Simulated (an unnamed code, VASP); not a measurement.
# ZrO2: VASP beside the unnamed code

File INCAR:

```
ALGO     = Normal         # electronic algorithm
EDIFF    = 1E-8           # SCF threshold, eV
ENCUT    = 520            # plane-wave cutoff, eV
GGA      = PE             # functional
ISIF     = 2              # what is computed and relaxed
ISMEAR   = -1             # smearing method
LASPH    = True           # aspherical terms in the spheres
LCHARG   = False          # write CHGCAR
LEFG     = True         
LREAL    = False          # projectors in reciprocal space
LWAVE    = False          # write WAVECAR
NBANDS   = 60             # bands
NELM     = 100            # most SCF steps
PREC     = Accurate       # precision mode
SIGMA    = 0.02           # smearing width, eV
```

The input KPOINTS:

```
k-points
0
Gamma
  4 4 4
```

File POSCAR:

```
ZrO2
1.0
    5.2834025400      0.0000000000      0.0000000000
    0.0000000000      5.0746664800      0.0000000000
    0.0000000000      0.0000000000      5.1011080300
Zr O
4 8
Direct
    0.0302740600      0.7335374500      0.7490553700
    0.5302740600      0.2664625500      0.7490553700
    0.9697259400      0.2664625500      0.2490553700
    0.4697259400      0.7335374500      0.2490553700
    0.2298769000      0.4632981100      0.5008350400
    0.3650308500      0.9326396500      0.6061105800
    0.8650308500      0.0673603500      0.6061105800
    0.7298769000      0.5367018900      0.5008350400
    0.1349691500      0.9326396500      0.1061105800
    0.7701231000      0.5367018900      0.0008350400
    0.6349691500      0.0673603500      0.1061105800
    0.2701231000      0.4632981100      0.0008350400
```

Input for the unnamed code:

```yaml
crystal:
  lattice:
    - [5.28340254, 0.0, 0.0]
    - [0.0, 5.07466648, 0.0]
    - [0.0, 0.0, 5.10110803]
  atoms:
    - { symbol: Zr, position: [0.03027406, 0.73353745, 0.74905537] }
    - { symbol: Zr, position: [0.53027406, 0.26646255, 0.74905537] }
    - { symbol: Zr, position: [0.96972594, 0.26646255, 0.24905537] }
    - { symbol: Zr, position: [0.46972594, 0.73353745, 0.24905537] }
    - { symbol: O, position: [0.2298769, 0.46329811, 0.50083504] }
    - { symbol: O, position: [0.36503085, 0.93263965, 0.60611058] }
    - { symbol: O, position: [0.86503085, 0.06736035, 0.60611058] }
    - { symbol: O, position: [0.7298769, 0.53670189, 0.50083504] }
    - { symbol: O, position: [0.13496915, 0.93263965, 0.10611058] }
    - { symbol: O, position: [0.7701231, 0.53670189, 0.00083504] }
    - { symbol: O, position: [0.63496915, 0.06736035, 0.10611058] }
    - { symbol: O, position: [0.2701231, 0.46329811, 0.00083504] }
kpoints:
  mp_grid: { grid: [4, 4, 4] }
scf:
  occupations: { method: fermi_dirac, width: 0.02 }
hamiltonian:
  xc: pbe
  pseudopotentials: { kind: paw }
output:
  forces: true
  stress: true
  populations: true
  efg:
    quadrupole_moments_barn: { Zr: -0.176, O: -0.02558 }
    contact_densities: true
```

Alike in both runs: task electric field gradients; functional PBE; k mesh 4 × 4 × 4; occupations fermi-dirac, width 0.02 eV; no spin polarisation.

|  | VASP | unnamed code |
| --- | --- | --- |
| version | VASP 6.6.1 | unnamed code |
| potentials or method | VASP PAW PBE potentials, release 64 (Zr_sv, O) | plane-wave PAW, scalar-relativistic |
| plane-wave cutoff (eV) | 520 | 420 |
| valence electrons in the cell | 96 | 96 |

|  | VASP | unnamed code | unnamed code less VASP |
| --- | --- | --- | --- |
| gap on the k mesh at the Fermi level (eV) | 3.88 | 3.89 | +0.008 |
| pressure (GPa) | 3.9 | 3.6 | -0.34 |
| traceless stress, the component that is largest in VASP (GPa) | -0.13 | -0.11 | +0.019 |
| rms of the force components (eV/Å) | 0.018 | 0.019 | +0.0012 |
| size of Vzz on the site where it differs most (V/Å²) | 23.6 | 24.8 | +1.19 |

Atom by atom the forces differ by 0.007 eV/Å (rms over components).

Time and hardware:

|  | VASP | unnamed code |
| --- | --- | --- |
| wall time | not given | 28 s |
| run on | 1 core | 1 thread |
| processor | Intel Xeon 6975P-C (Granite Rapids) | Arm Neoverse V1 |
| launch command | `mpirun -np 1 vasp_std > vasp.out` | `dft run input.yaml --threads 1 --pin off --max-ram 2560MiB --backend cpu --events-out ev --progress --plain --runs-dir out` |

Each time is that of a single run on a shared host, so it is rough. A run may also have computed things that aren't shown. The unnamed code was a development build. These times show the scale of the cost.
